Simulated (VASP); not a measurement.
# SnSe2 in VASP: notebook

The runs below take SnSe2 through single point, with PBE+D3(BJ).

Everything below comes from runs of VASP 6.6.1. Logs are shortened: lines on timing, memory, paths and dates and some standing lists are left out, and cuts for length are marked.

**1. The cell of the first run**

The cell holds a slab with vacuum, 3 atoms: a = 3.753 Å, b = 3.753 Å, c = 32.000 Å, α = 90.00°, β = 90.00°, γ = 120.00°.

**2. Single point, PBE+D3(BJ)**

The input, INCAR:

```
  ALGO = Normal
  DIPOL = 0.5 0.5 0.500
  EDIFF = 1E-6
  ENCUT = 400
  GGA = PE
  GGA_COMPAT = False
  IDIPOL = 3
  ISIF = 2
  ISMEAR = 0
  IVDW = 12
  LASPH = True
  LCHARG = True
  LDIPOL = True
  LELF = True
  LREAL = False
  LVACPOTAV = True
  LVHAR = True
  LWAVE = False
  NBANDS = 20
  NELM = 120
  NELMDL = -8
  PREC = Accurate
  SIGMA = 0.1
```

The input, KPOINTS:

```
k-points
0
Gamma
  12 12 1
```

The input, POSCAR:

```
SnSe2
1.0
    3.7530366427      0.0000000000      0.0000000000
   -1.8765183213      3.2502250739      0.0000000000
    0.0000000000      0.0000000000     32.0000000000
Sn Se
1 2
Direct
    0.0000000000      0.0000000000      0.5000000000
    0.3333333333      0.6666666667      0.5538707732
    0.3333333333      0.6666666667      0.4461292268
```

Potentials or basis: VASP PAW PBE potentials, release 64 (Sn_d, Se).

Command:

```
$ cat potpaw_PBE.64/Sn_d/POTCAR potpaw_PBE.64/Se/POTCAR > POTCAR
$ mpirun -np 1 vasp_std > vasp.out
```

OUTCAR:

```text
EDIFF = 1E-6
   ENCUT = 400
   GGA = PE
   ISIF = 2
   ISMEAR = 0
   IVDW = 12
   LASPH = True
   LREAL = False
   NELM = 120
   NELMDL = -8
   PREC = Accurate
 IVDW          = 12

 ion  position               nearest neighbor table
   1  0.000  0.000  0.500-   2 2.77   3 2.77   2 2.77   3 2.77   2 2.77   3 2.77
   2  0.333  0.667  0.554-   1 2.77   1 2.77   1 2.77
   3  0.333  0.667  0.446-   1 2.77   1 2.77   1 2.77

  LATTYP: Found a hexagonal cell.
 ALAT       =     3.7530366427
 C/A-ratio  =     8.5264288752

  Lattice vectors:

 A1 = (   3.7530366427,   0.0000000000,   0.0000000000)
 A2 = (  -1.8765183213,   3.2502250739,   0.0000000000)
 A3 = (   0.0000000000,   0.0000000000,  32.0000000000)

Analysis of symmetry for initial positions (statically):
=====================================================================
 Subroutine PRICEL returns:
 Original cell was already a primitive cell.

 Routine SETGRP: Setting up the symmetry group for a
 hexagonal supercell.

 Subroutine GETGRP returns: Found 12 space group operations
 (whereof 12 operations were pure point group operations)
 out of a pool of 24 trial point group operations.

The static configuration has the point symmetry D_3h.

Analysis of symmetry for dynamics (positions and initial velocities):
=====================================================================
 Subroutine PRICEL returns:
 Original cell was already a primitive cell.

 Routine SETGRP: Setting up the symmetry group for a
 hexagonal supercell.

 Subroutine GETGRP returns: Found 12 space group operations
 (whereof 12 operations were pure point group operations)
 out of a pool of 24 trial point group operations.

The dynamic configuration has the point symmetry D_3h.

 Subroutine INISYM returns: Found 12 space group operations
 (whereof 12 operations are pure point group operations),
 and found     1 'primitive' translations

----------------------------------------------------------------------------------------

                                     Primitive cell

  volume of cell :     390.3428

  direct lattice vectors                    reciprocal lattice vectors
     3.753036643  0.000000000  0.000000000     0.266450902  0.153835500  0.000000000
    -1.876518321  3.250225074  0.000000000     0.000000000  0.307671000  0.000000000
     0.000000000  0.000000000 32.000000000     0.000000000  0.000000000  0.031250000

  length of vectors
     3.753036643  3.753036643 32.000000000     0.307671000  0.307671000  0.031250000

  position of ions in fractional coordinates (direct lattice)
     0.000000000  0.000000000  0.500000000
     0.333333333  0.666666667  0.553870773
     0.333333333  0.666666667  0.446129227

  ion indices of the primitive-cell ions
   primitive index   ion index
                 1           1
                 2           2
                 3           3

----------------------------------------------------------------------------------------

 KPOINTS: k-points

Automatic generation of k-mesh.
 Grid dimensions read from file:
 generate k-points for:   12   12    1

 Generating k-lattice:

  Cartesian coordinates                     Fractional coordinates (reciprocal lattice)
     0.022204242  0.012819625  0.000000000     0.083333333  0.000000000  0.000000000
     0.000000000  0.025639250  0.000000000     0.000000000  0.083333333  0.000000000
     0.000000000  0.000000000  0.031250000     0.000000000  0.000000000  1.000000000

  Length of vectors
     0.025639250  0.025639250  0.031250000

  Shift w.r.t. Gamma in fractional coordinates (k-lattice)
     0.000000000  0.000000000  0.000000000

 Subroutine IBZKPT returns following result:
 ===========================================

 Found     19 irreducible k-points:

 Following reciprocal coordinates:
            Coordinates               Weight
  0.000000  0.000000  0.000000      1.000000
  0.083333  0.000000  0.000000      6.000000
  0.166667  0.000000  0.000000      6.000000
  0.250000  0.000000  0.000000      6.000000
  0.333333  0.000000  0.000000      6.000000
  0.416667  0.000000  0.000000      6.000000
[... 11 lines left out ...]
  0.333333  0.250000  0.000000     12.000000
  0.333333  0.333333  0.000000      2.000000
   k-points           NKPTS =     19   k-points in BZ     NKDIM =     19   number of bands    NBANDS=     20
   number of dos      NEDOS =    301   number of ions     NIONS =      3
   total plane-waves  NPLWV = 120960
   dimension x,y,z NGX =    24 NGY =   24 NGZ =  210
   dimension x,y,z NGXF=    48 NGYF=   48 NGZF=  420
   ions per type =               1   2
   NGX,Y,Z   is equivalent  to a cutoff of  10.63, 10.63, 10.91 a.u.
   NGXF,Y,Z  is equivalent  to a cutoff of  21.26, 21.26, 21.82 a.u.
 SYSTEM =  unknown system
   PREC   = accura    normal or accurate (medium, high low for compatibility)
   ISTART =      0    job   : 0-new  1-cont  2-samecut
   ICHARG =      2    charge: 1-file 2-atom 10-const
   ISPIN  =      1    spin polarized calculation?
   LNONCOLLINEAR =      F non collinear calculations
   LSORBIT =      F    spin-orbit coupling
   LASPH  =      T    aspherical Exc in radial PAW
   ENCUT  =  400.0 eV  29.40 Ry    5.42 a.u.   6.12  6.12 52.18*2*pi/ulx,y,z
   NELM   =    120;   NELMIN=  2; NELMDL= -8     # of ELM steps
   EDIFF  = 0.1E-05   stopping-criterion for ELM
   LREAL  =      F    real-space projection
   EDIFFG = 0.1E-04   stopping-criterion for IOM
   NSW    =      0    number of steps for IOM
   IBRION =     -1    ionic relax: 0-MD 1-quasi-New 2-CG
   NFREE  =      0    steps in history (QN), initial steepest desc. (CG)
   ISIF   =      2    stress and relaxation
   ISYM   =      2    0-nonsym 1-usesym 2-fastsym
   POTIM  = 0.5000    time-step for ionic-motion
   TEBEG  =    0.0;   TEEND  =   0.0 temperature during run
   PSTRESS=    0.0 pullay stress
   NELECT =      26.0000    total number of electrons
   NUPDOWN=      -1.0000    fix difference up-down
   EMIN   =  10.00;   EMAX   =-10.00  energy-range for DOS
   EFERMI =   0.00;   METHOD = LEGACY
   ISMEAR =     0;   SIGMA  =   0.10  broadening in eV -4-tet -1-fermi 0-gaus
   EFERMI_NEDOS =   21; number of points for ismear=-14 and -15
   IALGO  =     38    algorithm
   IMIX   =      4    mixing-type and parameters
     AMIX     =   0.40;   BMIX     =  1.00
     AMIX_MAG =   1.60;   BMIX_MAG =  1.00
  volume/ion in A,a.u.               =     130.11       878.05
  Fermi-wavevector in a.u.,A,eV,Ry     =   0.663617  1.254053  5.991828  0.440387
  Thomas-Fermi vector in A             =   1.737051
   LORBIT       =      0    0 simple, 1 ext, 2 COOP (PROOUT), +10 PAW based schemes
   GGA     = PE    functional components
   LHFCALC =     F    Hartree Fock is set to
   AEXX    =    0.0000 exact exchange contribution
   IVDW    =    12    specifies the selected vdW correction
   LEPSILON=     F    determine dielectric tensor
   LRPA    =     F    only Hartree local field effects (RPA)
 non-spin polarized calculation
 Gauss-broadening in eV      SIGMA  =   0.10
  energy-cutoff  :      400.00
  volume of cell :      390.34
 maximum number of plane-waves:      7140
   NGX = 13   NGY = 13   NGZ =105

 dipolmoment           0.000000      0.000000      0.000000 electrons x Angstroem

 number of electron      26.0000023 magnetization

 dipolmoment           0.000000      0.000000     -0.000000 electrons x Angstroem

 Free energy of the ion-electron system (eV)
  ---------------------------------------------------
  ext. energy  EPLUGINS =         0.00000000
  ---------------------------------------------------
  free energy    TOTEN  =       -11.06728796 eV

  energy without entropy =      -11.06357199  energy(sigma->0) =      -11.06542997

 E-fermi :  -3.5390     XC(G=0):  -2.2595

 val. band max:       -3.5483294439   @ k =   0.0000   0.0000   0.0000
 cond. band min:      -3.3891902542   @ k =   0.4167   0.0000   0.0000
 fundamental gap:      0.1591391897
 Fermi energy:        -3.5389699516

 k-point     1 :       0.0000    0.0000    0.0000
  band No.  band energies     occupation
      1     -25.3637      2.00000
      2     -25.3637      2.00000
      3     -25.2784      2.00000
      4     -25.2737      2.00000
      5     -25.2737      2.00000
      6     -17.4873      2.00000
[... 12 lines left out ...]
     19       1.7864      0.00000
     20       2.0708      0.00000

 k-point     2 :       0.0833    0.0000    0.0000
  band No.  band energies     occupation
      1     -25.3647      2.00000
      2     -25.3599      2.00000
      3     -25.2771      2.00000
      4     -25.2763      2.00000
      5     -25.2743      2.00000
      6     -17.4195      2.00000
[... 12 lines left out ...]
     19       1.8798      0.00000
     20       2.1705      0.00000

 k-point     3 :       0.1667    0.0000    0.0000
  band No.  band energies     occupation
      1     -25.3677      2.00000
      2     -25.3498      2.00000
      3     -25.2863      2.00000
      4     -25.2759      2.00000
      5     -25.2704      2.00000
      6     -17.2228      2.00000
[... 12 lines left out ...]
     19       2.1119      0.00000
     20       2.4588      0.00000

 k-point     4 :       0.2500    0.0000    0.0000
  band No.  band energies     occupation
      1     -25.3722      2.00000
      2     -25.3358      2.00000
      3     -25.2986      2.00000
      4     -25.2782      2.00000
      5     -25.2619      2.00000
      6     -16.9212      2.00000
[... 314 lines left out ...]
 k-point    18 :       0.3333    0.2500    0.0000
  band No.  band energies     occupation
      1     -25.3584      2.00000
      2     -25.3254      2.00000
      3     -25.3178      2.00000
      4     -25.2930      2.00000
      5     -25.2446      2.00000
      6     -15.9772      2.00000
[... 12 lines left out ...]
     19       4.3282      0.00000
     20       4.9882      0.00000

 k-point    19 :       0.3333    0.3333    0.0000
  band No.  band energies     occupation
      1     -25.3516      2.00000
      2     -25.3302      2.00000
      3     -25.3171      2.00000
      4     -25.2956      2.00000
      5     -25.2443      2.00000
      6     -15.9124      2.00000
[... 12 lines left out ...]
     19       4.5993      0.00000
     20       4.7889      0.00000

------------------------ aborting loop because EDIFF is reached ----------------------------------------

 vacuum level on the upper side and lower side of the slab       (xc-potential included)        -0.146        -0.146

 Edisp (eV)   -0.76221

 E8    (eV) :    -0.3542

  FORCE on cell =-STRESS in cart. coord.  units (eV):
  Direction    XX          YY          ZZ          XY          YZ          ZX
  --------------------------------------------------------------------------------------
  -------------------------------------------------------------------------------------
  Total       0.01578     0.01578     0.01846     0.00000     0.00000     0.00000
  in kB       0.06478     0.06478     0.07577     0.00000     0.00000     0.00000
  external pressure =        0.07 kB  Pullay stress =        0.00 kB

 VOLUME and BASIS-vectors are now :
 -----------------------------------------------------------------------------
  energy-cutoff  :      400.00
  volume of cell :      390.34
      direct lattice vectors                 reciprocal lattice vectors
     3.753036643  0.000000000  0.000000000     0.266450902  0.153835500  0.000000000
    -1.876518321  3.250225074  0.000000000     0.000000000  0.307671000  0.000000000
     0.000000000  0.000000000 32.000000000     0.000000000  0.000000000  0.031250000

 POSITION                                       TOTAL-FORCE (eV/Angst)
 -----------------------------------------------------------------------------------
      0.00000      0.00000     16.00000         0.000000     -0.000000      0.000000
     -0.00000      2.16682     17.72386        -0.000000      0.000000      0.013076
     -0.00000      2.16682     14.27614        -0.000000      0.000000     -0.013076
 -----------------------------------------------------------------------------------
    total drift:                                0.000001     -0.000000     -0.000000

  FREE ENERGIE OF THE ION-ELECTRON SYSTEM (eV)
  ---------------------------------------------------
  free  energy   TOTEN  =       -11.8294937271 eV

  energy  without entropy=      -11.8257777510  energy(sigma->0) =      -11.82763574

 vacuum level on the upper side and lower side of the slab         2.022         2.022
```

Wall time 1.9 min (1 thread of AMD EPYC 9R45 (Zen 5), shared host); peak memory 0.36 GiB.

What came out:

```
Free energy                     : -11.8295 eV
Largest force                   : 0.013 eV/Å
Band gap on the k mesh          : zero (bands 13 and 14 overlap by 0.01 eV)
Dispersion energy per atom      : -0.254 eV
Work function of the upper face : 5.56 eV
Work function of the lower face : 5.56 eV
```

Forces on the atoms (eV/Å):
```
Sn   0.000  0.000  0.000
Se   0.000  0.000  0.013
Se   0.000  0.000 -0.013
```

Caveat: spin-orbit coupling is left out, which moves the levels of the heavy elements.

(Continued in part 2 of 3.)
